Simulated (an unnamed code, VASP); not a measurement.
Two plane-wave programs on SiO2

File INCAR:

```
PREC     = Accurate       # precision mode
ENCUT    = 520            # plane-wave cutoff, eV
EDIFF    = 1E-7           # SCF threshold, eV
ISMEAR   = 0              # smearing method
SIGMA    = 0.1            # smearing width, eV
LREAL    = False          # projectors in reciprocal space
LASPH    = True           # aspherical terms in the spheres
NELM     = 80             # most SCF steps
ALGO     = Normal         # electronic algorithm
ISIF     = 2              # what is computed and relaxed
LWAVE    = False          # write WAVECAR
LCHARG   = True           # write CHGCAR
GGA      = PE             # functional
IVDW     = 12             # dispersion correction
LELF     = True           # ELF
LVHAR    = True         
NBANDS   = 25             # bands
```

File KPOINTS:

```
regular mesh
0
Gamma
  8 8 2
```

POSCAR

```
SiO2
1.0
    2.6860616713      0.0000000000      0.0000000000
   -1.3419637346      2.3268747300      0.0000000000
   -1.0353523507     -0.8560002562      9.2096407558
Si O
2 4
Direct
    0.8270720527      0.4363323548      0.2489900426
    0.1729279473      0.5636676452      0.7510099574
    0.4373210781      0.7332243817      0.1496019310
    0.2169817363      0.1392985454      0.3484420711
    0.5626789219      0.2667756183      0.8503980690
    0.7830182637      0.8607014546      0.6515579289
```

Input for the unnamed code:

```yaml
crystal:
  lattice:
    - [2.6860616713, 0.0, 0.0]
    - [-1.3419637346, 2.32687473, 0.0]
    - [-1.0353523507, -0.8560002562, 9.2096407558]
  atoms:
    - { symbol: Si, position: [0.8270720527, 0.4363323548, 0.2489900426] }
    - { symbol: Si, position: [0.1729279473, 0.5636676452, 0.7510099574] }
    - { symbol: O, position: [0.4373210781, 0.7332243817, 0.149601931] }
    - { symbol: O, position: [0.2169817363, 0.1392985454, 0.3484420711] }
    - { symbol: O, position: [0.5626789219, 0.2667756183, 0.850398069] }
    - { symbol: O, position: [0.7830182637, 0.8607014546, 0.6515579289] }
basis:
  ecutwfc: 420
kpoints:
  mp_grid: { grid: [8, 8, 2] }
hamiltonian:
  xc: pbe
  dispersion: d3bj
scf:
  occupations: { method: gaussian, width: 0.1 }
  lower_state_search: "off"
output:
  forces: true
  stress: true
  eigenvalues: true
```

Change from the starting cell: the structure that the rattled cell fell into.

Alike in both runs: task single point; functional PBE; dispersion D3(BJ); k mesh 8 × 8 × 2; occupations gaussian, width 0.1 eV; no spin polarisation.

|  | VASP | unnamed code |
| --- | --- | --- |
| version | VASP 6.6.1 | unnamed code |
| potentials or method | VASP PAW PBE potentials, release 64 (Si, O), cutoff 520 eV | scalar-relativistic, plane waves, PAW |
| valence electrons in the cell | 32 | 32 |

VASP gave:

```
gap on the k mesh at the Fermi level (eV)                     : 6.16
least direct gap on the mesh (eV)                             : 6.40
pressure (GPa)                                                : 0.5
traceless stress, the component that is largest in VASP (GPa) : -0.76
rms of the force components (eV/Å)                            : 0.007
```

Task: What did the unnamed code give for the same quantities?

Result: gap on the k mesh at the Fermi level (eV): 6.18; least direct gap on the mesh (eV): 6.42; pressure (GPa): 0.0; traceless stress, the component that is largest in VASP (GPa): -0.12; rms of the force components (eV/Å): 0.005.

Atom by atom the forces differ by 0.007 eV/Å (rms over components).

Cost of the runs:

- unnamed code: 2.3 s of wall time on 1 thread of an Intel Xeon 6975P-C (Granite Rapids), started by `dft run input.yaml --threads 1 --pin off --max-ram 2560MiB --backend cpu --events-out ev --progress --plain --runs-dir out`.

Each run was timed once on a host shared with other jobs, which can slow it. A time includes anything else that the run computed. The unnamed code was a development build.
